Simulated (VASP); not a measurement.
A run of VASP 6.6.1 is set up as follows.

Contents of INCAR:

```
SYSTEM = PbO
PREC = Accurate
ENCUT = 600
EDIFF = 1E-8
ISMEAR = 0
SIGMA = 0.01
LREAL = .FALSE.
LASPH = .TRUE.
NELM = 120
ALGO = Normal
ISIF = 3
LWAVE = .FALSE.
LCHARG = .TRUE.
GGA = PE
NBANDS = 28
IBRION = 6
NFREE = 2
POTIM = 0.015
NSW = 1
GGA_COMPAT = .FALSE.
```

The input KPOINTS:

```
Automatic mesh
0
G
  5 5 5
  0 0 0
```

Contents of POSCAR:

```
PbO
1.0
    3.9900000000      0.0000000000      0.0000000000
    0.0000000000      3.9900000000      0.0000000000
    0.0000000000      0.0000000000      5.0100000000
Pb O
2 2
Direct
    0.5000000000      0.0000000000      0.7600000000
    0.0000000000      0.5000000000      0.2400000000
    0.5000000000      0.5000000000      0.0000000000
    0.0000000000      0.0000000000      0.0000000000
```

Potentials or basis: VASP PAW PBE potentials, release 64 (Pb_d, O).

Launch:

```sh
$ cat potpaw_PBE.64/Pb_d/POTCAR potpaw_PBE.64/O/POTCAR > POTCAR
$ mpirun -np 1 vasp_std > vasp.out
```

Estimate the Voigt bulk modulus.

46 GPa.

What does it give for the highest phonon frequency at Γ, LO-TO splitting left out?

414 cm⁻¹.

Phonon frequencies in cm⁻¹ (negative: imaginary):
| q point | frequencies |
| --- | --- |
| (0.000, 0.000, 0.000) | 0 0 0 83 83 147 257 257 337 387 414 414 |

Note on the elastic constants: the pressures along x, y and z are 3.4, 3.4 and 2.2 GPa, from OUTCAR's first "in kB" line. VASP's IBRION = 6 tables leave the pressure out of the nine constants of the upper-left block (C11, C12, …, C33). This is a convention, and it matters only for a stressed cell: the moduli and the test of stability need the slopes of stress against strain, which include it. So each of those nine had the mean of the pressures along its two axes added, and the others, such as C44, are unchanged. For a stress that isn't hydrostatic this is approximate, and the constants may still be off by about 1.2 GPa. That makes C11 75 GPa in place of 71, and the Voigt bulk modulus 46 GPa in place of 43.

Caveat: the cell is under stress, which shifts elastic constants; the elastic tensor has a negative eigenvalue, so either the cell is unstable as it stands or the mesh is too thin.

Run time: the PBE elastic-constant run behind this (4 atoms in its input) took 12 min of wall time on one MPI rank of AMD EPYC 9R45 (Zen 5). The host was shared with other jobs.
